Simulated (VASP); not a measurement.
# WS2 in VASP: notebook

WS2 is run at these levels: r2SCAN; tasks: single point.

Program: VASP 6.6.1. These are calculated values, not measurements. Logs are shortened: lines on timing, memory, paths and dates and some standing lists are left out, and cuts for length are marked.

### Step 1. The cell of the first run

The structure is hexagonal, space group P-6m2 (No. 187). Conventional cell: a = 3.122 Å, b = 3.122 Å, c = 18.094 Å, α = 90.00°, β = 90.00°, γ = 120.00°. Within 3.2 Å of W (site symmetry -6m2) lie 6 S at 2.39 Å and 6 W at 3.12 Å. W (site symmetry 3m) has 6 S at 2.39 Å and 6 W at 3.12 Å within 3.2 Å. Within 3.3 Å of S (site symmetry 3m) lie 3 W at 2.39 Å and 8 S at 3.12 to 3.22 Å. S (site symmetry 3m) has 3 W at 2.39 Å and 10 S at 3.12 to 3.28 Å within 3.3 Å. Within 3.3 Å of S (site symmetry 3m) lie 3 W at 2.39 Å and 10 S at 3.12 to 3.28 Å.

### Step 2. Single point, r2SCAN

File POSCAR:

```
WS2
1.0
    3.1215237846      0.0000000000      0.0000000000
   -1.5607618923      2.7033188960      0.0000000000
    0.0000000000      0.0000000000     18.0941416184
W S
3 6
Direct
    0.6666666667      0.3333333333      0.6597261060
    0.3333333333      0.6666666667      0.9842027614
    0.3333333333      0.6666666667      0.3352491331
    0.6666666667      0.3333333333      1.0706182656
    0.6666666667      0.3333333333      0.4217755887
    0.3333333333      0.6666666667      0.7462190282
    0.6666666667      0.3333333333      0.8976764904
    0.6666666667      0.3333333333      0.2488335616
    0.3333333333      0.6666666667      0.5732330550
```

File INCAR.step1:

```
SYSTEM = WS2
PREC     = Accurate       ! precision mode
ENCUT    = 520            ! plane-wave cutoff, eV
ISMEAR   = 0              ! smearing method
SIGMA    = 0.02           ! smearing width, eV
LREAL    = .False.        ! projectors in reciprocal space
LASPH    = .True.         ! aspherical terms in the spheres
NELM     = 100            ! most SCF steps
NBANDS   = 49             ! bands
GGA      = PE             ! functional
ALGO     = Normal         ! electronic algorithm
EDIFF    = 1E-4           ! SCF threshold, eV
LWAVE    = .True.         ! write WAVECAR
LCHARG   = .False.        ! write CHGCAR
```

File INCAR.step2:

```
SYSTEM = WS2
PREC     = Accurate       ! precision mode
ENCUT    = 520            ! plane-wave cutoff, eV
EDIFF    = 1E-7           ! SCF threshold, eV
ISMEAR   = 0              ! smearing method
SIGMA    = 0.02           ! smearing width, eV
LREAL    = .False.        ! projectors in reciprocal space
LASPH    = .True.         ! aspherical terms in the spheres
NELM     = 100            ! most SCF steps
ALGO     = Normal         ! electronic algorithm
ISIF     = 2              ! what is computed and relaxed
LWAVE    = .False.        ! write WAVECAR
LCHARG   = .False.        ! write CHGCAR
METAGGA  = R2SCAN         ! meta-GGA
LMIXTAU  = .True.       
NBANDS   = 49             ! bands
ISTART   = 1
```

File KPOINTS:

```
regular mesh
0
Gamma
  12 12 2
  0 0 0
```

Potentials or basis: VASP PAW PBE potentials, release 64 (W_sv, S).

Run with:

```console
cat potpaw_PBE.64/W_sv/POTCAR potpaw_PBE.64/S/POTCAR > POTCAR
cp INCAR.step1 INCAR
mpirun -np 1 vasp_std > vasp.out
cp INCAR.step2 INCAR
mpirun -np 1 vasp_std > vasp.out
```

OUTCAR:

```text
SYSTEM = WS2
   PREC = Accurate
   ENCUT = 520
   EDIFF = 1E-7
   ISMEAR = 0
   LREAL = .False.
   LASPH = .True.
   NELM = 100
   ISIF = 2
   METAGGA = R2SCAN
   ISTART = 1

 ion  position               nearest neighbor table
   1  0.667  0.333  0.660-   6 2.39   6 2.39   6 2.39   9 2.39   9 2.39   9 2.39
   2  0.333  0.667  0.984-   4 2.39   4 2.39   4 2.39   7 2.39   7 2.39   7 2.39
   3  0.333  0.667  0.335-   8 2.39   8 2.39   8 2.39   5 2.39   5 2.39   5 2.39
   4  0.667  0.333  0.071-   2 2.39   2 2.39   2 2.39
   5  0.667  0.333  0.422-   3 2.39   3 2.39   3 2.39
   6  0.333  0.667  0.746-   1 2.39   1 2.39   1 2.39
   7  0.667  0.333  0.898-   2 2.39   2 2.39   2 2.39
   8  0.667  0.333  0.249-   3 2.39   3 2.39   3 2.39
   9  0.333  0.667  0.573-   1 2.39   1 2.39   1 2.39

  LATTYP: Found a hexagonal cell.
 ALAT       =     3.1215237846
 C/A-ratio  =     5.7965733619

  Lattice vectors:

 A1 = (   3.1215237846,   0.0000000000,   0.0000000000)
 A2 = (  -1.5607618923,   2.7033188960,   0.0000000000)
 A3 = (   0.0000000000,   0.0000000000,  18.0941416184)

Analysis of symmetry for initial positions (statically):
=====================================================================
 Subroutine PRICEL returns:
 Original cell was already a primitive cell.

 Routine SETGRP: Setting up the symmetry group for a
 hexagonal supercell.

 Subroutine GETGRP returns: Found 12 space group operations
 (whereof  6 operations were pure point group operations)
 out of a pool of 24 trial point group operations.

The static configuration has the point symmetry C_3v.
 The point group associated with its full space group is D_3h.

Analysis of symmetry for dynamics (positions and initial velocities):
=====================================================================
 Subroutine PRICEL returns:
 Original cell was already a primitive cell.

 Routine SETGRP: Setting up the symmetry group for a
 hexagonal supercell.

 Subroutine GETGRP returns: Found 12 space group operations
 (whereof  6 operations were pure point group operations)
 out of a pool of 24 trial point group operations.

The dynamic configuration has the point symmetry C_3v.
 The point group associated with its full space group is D_3h.

 Subroutine INISYM returns: Found 12 space group operations
 (whereof  6 operations are pure point group operations),
 and found     1 'primitive' translations

----------------------------------------------------------------------------------------

                                     Primitive cell

  volume of cell :     152.6869

  direct lattice vectors                    reciprocal lattice vectors
     3.121523785  0.000000000  0.000000000     0.320356361  0.184957831  0.000000000
    -1.560761892  2.703318896  0.000000000     0.000000000  0.369915662  0.000000000
     0.000000000  0.000000000 18.094141618     0.000000000  0.000000000  0.055266507

  length of vectors
     3.121523785  3.121523785 18.094141618     0.369915662  0.369915662  0.055266507

  position of ions in fractional coordinates (direct lattice)
     0.666666667  0.333333333  0.659726106
     0.333333333  0.666666667  0.984202761
     0.333333333  0.666666667  0.335249133
     0.666666667  0.333333333  0.070618266
     0.666666667  0.333333333  0.421775589
     0.333333333  0.666666667  0.746219028
     0.666666667  0.333333333  0.897676490
     0.666666667  0.333333333  0.248833562
     0.333333333  0.666666667  0.573233055

  ion indices of the primitive-cell ions
   primitive index   ion index
                 1           1
                 2           2
                 3           3
                 4           4
                 5           5
                 6           6
                 7           7
                 8           8
                 9           9

----------------------------------------------------------------------------------------

 KPOINTS: regular mesh

Automatic generation of k-mesh.
 Grid dimensions read from file:
 generate k-points for:   12   12    2

 Generating k-lattice:

  Cartesian coordinates                     Fractional coordinates (reciprocal lattice)
     0.026696363  0.015413153  0.000000000     0.083333333 -0.000000000  0.000000000
     0.000000000  0.030826305  0.000000000     0.000000000  0.083333333  0.000000000
     0.000000000  0.000000000  0.027633253     0.000000000  0.000000000  0.500000000

  Length of vectors
     0.030826305  0.030826305  0.027633253

  Shift w.r.t. Gamma in fractional coordinates (k-lattice)
     0.000000000  0.000000000  0.000000000

 Subroutine IBZKPT returns following result:
 ===========================================

 Found     38 irreducible k-points:

 Following reciprocal coordinates:
            Coordinates               Weight
  0.000000  0.000000  0.000000      1.000000
  0.083333  0.000000  0.000000      6.000000
  0.166667  0.000000  0.000000      6.000000
  0.250000 -0.000000  0.000000      6.000000
  0.333333  0.000000  0.000000      6.000000
  0.416667  0.000000  0.000000      6.000000
[... 16 lines left out ...]
  0.250000 -0.000000  0.500000      6.000000
  0.333333  0.000000  0.500000      6.000000
 [... further k-points ...]
   k-points           NKPTS =     38   k-points in BZ     NKDIM =     38   number of bands    NBANDS=     49
   number of dos      NEDOS =    301   number of ions     NIONS =      9
   total plane-waves  NPLWV =  80640
   dimension x,y,z NGX =    24 NGY =   24 NGZ =  140
   dimension x,y,z NGXF=    48 NGYF=   48 NGZF=  280
   ions per type =               3   6
   NGX,Y,Z   is equivalent  to a cutoff of  12.78, 12.78, 12.86 a.u.
   NGXF,Y,Z  is equivalent  to a cutoff of  25.56, 25.56, 25.73 a.u.
 SYSTEM =  WS2
   PREC   = accura    normal or accurate (medium, high low for compatibility)
   ISTART =      1    job   : 0-new  1-cont  2-samecut
   ICHARG =      0    charge: 1-file 2-atom 10-const
   ISPIN  =      1    spin polarized calculation?
   LNONCOLLINEAR =      F non collinear calculations
   LSORBIT =      F    spin-orbit coupling
   LASPH  =      T    aspherical Exc in radial PAW
   ENCUT  =  520.0 eV  38.22 Ry    6.18 a.u.   5.80  5.80 33.64*2*pi/ulx,y,z
   NELM   =    100;   NELMIN=  2; NELMDL=  0     # of ELM steps
   EDIFF  = 0.1E-06   stopping-criterion for ELM
   LREAL  =      F    real-space projection
   EDIFFG = 0.1E-05   stopping-criterion for IOM
   NSW    =      0    number of steps for IOM
   IBRION =     -1    ionic relax: 0-MD 1-quasi-New 2-CG
   NFREE  =      0    steps in history (QN), initial steepest desc. (CG)
   ISIF   =      2    stress and relaxation
   ISYM   =      2    0-nonsym 1-usesym 2-fastsym
   POTIM  = 0.5000    time-step for ionic-motion
   TEBEG  =    0.0;   TEEND  =   0.0 temperature during run
   PSTRESS=    0.0 pullay stress
   NELECT =      78.0000    total number of electrons
   NUPDOWN=      -1.0000    fix difference up-down
   EMIN   =  10.00;   EMAX   =-10.00  energy-range for DOS
   EFERMI =   0.00;   METHOD = LEGACY
   ISMEAR =     0;   SIGMA  =   0.02  broadening in eV -4-tet -1-fermi 0-gaus
   EFERMI_NEDOS =   21; number of points for ismear=-14 and -15
   IALGO  =     38    algorithm
   IMIX   =      4    mixing-type and parameters
     AMIX     =   0.40;   BMIX     =  1.00
     AMIX_MAG =   1.60;   BMIX_MAG =  1.00
  volume/ion in A,a.u.               =      16.97       114.49
  Fermi-wavevector in a.u.,A,eV,Ry     =   1.308697  2.473078 23.302528  1.712687
  Thomas-Fermi vector in A             =   2.439346
   LORBIT       =      0    0 simple, 1 ext, 2 COOP (PROOUT), +10 PAW based schemes
   METAGGA = R2SCAN    functional components
   LHFCALC =     F    Hartree Fock is set to
   AEXX    =    0.0000 exact exchange contribution
   IVDW    =     0    specifies the selected vdW correction
   LEPSILON=     F    determine dielectric tensor
   LRPA    =     F    only Hartree local field effects (RPA)
 non-spin polarized calculation
 Gauss-broadening in eV      SIGMA  =   0.02
  energy-cutoff  :      520.00
  volume of cell :      152.69
 maximum number of plane-waves:      4142
 NGX is ok and might be reduce to    24

 number of electron      77.9999993 magnetization

 Free energy of the ion-electron system (eV)
  ---------------------------------------------------
  ext. energy  EPLUGINS =         0.00000000
  ---------------------------------------------------
  free energy    TOTEN  =      -209.77763388 eV

  energy without entropy =     -209.77763388  energy(sigma->0) =     -209.77763388

 E-fermi :   8.3952     XC(G=0): -11.9391

 val. band max:        8.0685846486   @ k =   0.0000   0.0000   0.5000
 cond. band min:       8.9624900299   @ k =   0.1667   0.1667   0.0000
 fundamental gap:      0.8939053813
 Fermi energy:         8.3951852597

 k-point     1 :       0.0000    0.0000    0.0000
  band No.  band energies     occupation
      1     -68.5994      2.00000
      2     -68.5988      2.00000
      3     -68.5978      2.00000
      4     -32.2488      2.00000
      5     -32.2482      2.00000
      6     -32.2435      2.00000
[... 41 lines left out ...]
     48      10.6818      0.00000
     49      10.7017      0.00000

 k-point     2 :       0.0833    0.0000    0.0000
  band No.  band energies     occupation
      1     -68.5977      2.00000
      2     -68.5971      2.00000
      3     -68.5961      2.00000
      4     -32.2432      2.00000
      5     -32.2425      2.00000
      6     -32.2379      2.00000
[... 41 lines left out ...]
     48      10.5425      0.00000
     49      10.7418      0.00000

 k-point     3 :       0.1667    0.0000    0.0000
  band No.  band energies     occupation
      1     -68.5931      2.00000
      2     -68.5924      2.00000
      3     -68.5914      2.00000
      4     -32.2278      2.00000
      5     -32.2271      2.00000
      6     -32.2224      2.00000
[... 1081 lines left out ...]
     48      11.2803      0.00000
     49      11.5772      0.00000

 k-point    24 :       0.3333    0.0000    0.5000
  band No.  band energies     occupation
      1     -68.5804      2.00000
      2     -68.5798      2.00000
      3     -68.5788      2.00000
      4     -32.3517      2.00000
      5     -32.3507      2.00000
      6     -32.3500      2.00000
[... 41 lines left out ...]
     48      11.8334      0.00000
     49      11.8618      0.00000

 [... further k-points ...]

------------------------ aborting loop because EDIFF is reached ----------------------------------------

  FORCE on cell =-STRESS in cart. coord.  units (eV):
  Direction    XX          YY          ZZ          XY          YZ          ZX
  --------------------------------------------------------------------------------------
  -------------------------------------------------------------------------------------
  Total        7.8759472      7.8759472      7.7756815      0.0000000      0.0000000      0.0000000
  in kB       82.6440260     82.6440260     81.5919157      0.0000000      0.0000000      0.0000000
  external PRESSURE =      82.2933226 kB  Pullay stress =       0.0000000 kB

 VOLUME and BASIS-vectors are now :
 -----------------------------------------------------------------------------
  energy-cutoff  :      520.00
  volume of cell :      152.69
      direct lattice vectors                 reciprocal lattice vectors
     3.121523785  0.000000000  0.000000000     0.320356361  0.184957831  0.000000000
    -1.560761892  2.703318896  0.000000000     0.000000000  0.369915662  0.000000000
     0.000000000  0.000000000 18.094141618     0.000000000  0.000000000  0.055266507

 POSITION                                       TOTAL-FORCE (eV/Angst)
 -----------------------------------------------------------------------------------
      1.56076      0.90111     11.93718         0.000000     -0.000000      0.000000
     -0.00000      1.80221     17.80830        -0.000000      0.000000     -0.001391
     -0.00000      1.80221      6.06605        -0.000000      0.000000      0.001391
      1.56076      0.90111      1.27778         0.000000     -0.000000      0.024958
      1.56076      0.90111      7.63167         0.000000     -0.000000      0.022886
     -0.00000      1.80221     13.50219         0.000000     -0.000000      0.023525
      1.56076      0.90111     16.24269         0.000000     -0.000000     -0.022886
      1.56076      0.90111      4.50243         0.000000     -0.000000     -0.024958
     -0.00000      1.80221     10.37216        -0.000000     -0.000000     -0.023525
 -----------------------------------------------------------------------------------
    total drift:                                0.000000     -0.000000     -0.006378

  FREE ENERGIE OF THE ION-ELECTRON SYSTEM (eV)
  ---------------------------------------------------
  free  energy   TOTEN  =      -209.7776338797 eV

  energy  without entropy=     -209.7776338797  energy(sigma->0) =     -209.77763388
```

Run time: 17 min. Hardware: 1 thread of AMD EPYC 9R45 (Zen 5), shared host; peak memory 0.4 GiB.

Results:

```
Free energy            : -209.7776 eV
Pressure               : 8.2 GPa
Largest force          : 0.025 eV/Å
Band gap on the k mesh : 0.89 eV (least direct gap 2.05 eV)
```

Forces in eV/Å, atoms in the order of the input:
```
W    0.000  0.000  0.000
W    0.000  0.000 -0.001
W    0.000  0.000  0.001
S    0.000  0.000  0.025
S    0.000  0.000  0.023
S    0.000  0.000  0.024
S    0.000  0.000 -0.023
S    0.000  0.000 -0.025
S    0.000  0.000 -0.024
```

Stress tensor (GPa, compression positive):
```
8.26 0.00 0.00
0.00 8.26 0.00
0.00 0.00 8.16
```

Caveat: the cell stands under pressure; the PAW data sets were made with another functional, which shifts forces and pressure a little; spin-orbit coupling is left out, which moves the levels of the heavy elements. A k mesh can miss the band edges.

[end of part 1 of 2]
